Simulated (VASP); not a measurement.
Runs of VASP 6.6.1 on K. The structure is that of space group P6_3/mmc (No. 194), or close to it. The cells are those of the table. This isn't the form of K at room conditions, which is bcc.

```tsv
task	cell	gap on the mesh (eV)	pressure (GPa)
single point	a = 3.919, b = 3.919, c = 6.396 Å, angles 90.0, 90.0, 120.0°, 2 atoms	none	5.0
single point	a = 3.649, b = 3.649, c = 5.981 Å, angles 90.0, 90.0, 120.0°, 2 atoms	none	10.0
relaxation of cell and atoms	relaxed to 20 GPa from a = 4.650, b = 4.650, c = 7.593 Å, angles 90.0, 90.0, 120.0°, 2 atoms	none	20.1
single point	a = 3.262, b = 3.262, c = 5.643 Å, angles 90.0, 90.0, 120.0°, 2 atoms	none	(a)
relaxation of cell and atoms	relaxed to 5 GPa from a = 4.650, b = 4.650, c = 7.593 Å, angles 90.0, 90.0, 120.0°, 2 atoms	none	5.1
```

Alike in all rows: level PBEsol; potentials or basis VASP PAW PBE potentials, release 64 (K_sv); no spin polarisation; k mesh 6 × 6 × 3; cutoff (eV) 500; smearing fermi-dirac 0.1 eV.

Problem. Fill in the values left out.

Solution. (a) 20.0.

Caveats: some runs use coarse meshes; the PAW data sets were made with another functional, which shifts forces and pressure a little; the cell stands under pressure (at least some runs); the cell is relaxed towards a set pressure, so the run minimises the enthalpy, not the energy (at least some runs).

A gap of «none» marks levels without a gap at the run's occupations.

Wall time of the runs with 2 atoms in the input: PBEsol single point (3 runs), 10 to 25 s each; PBEsol cell relaxation (2 runs), 50 s to 6.1 min each. They ran on one MPI rank of Intel Xeon (Emerald Rapids) or Intel Xeon 8481C. Launch command: `mpirun -np 1 vasp_std > vasp.out`. The times give a sense of scale, and aren't a controlled comparison. The hosts were shared with other jobs.
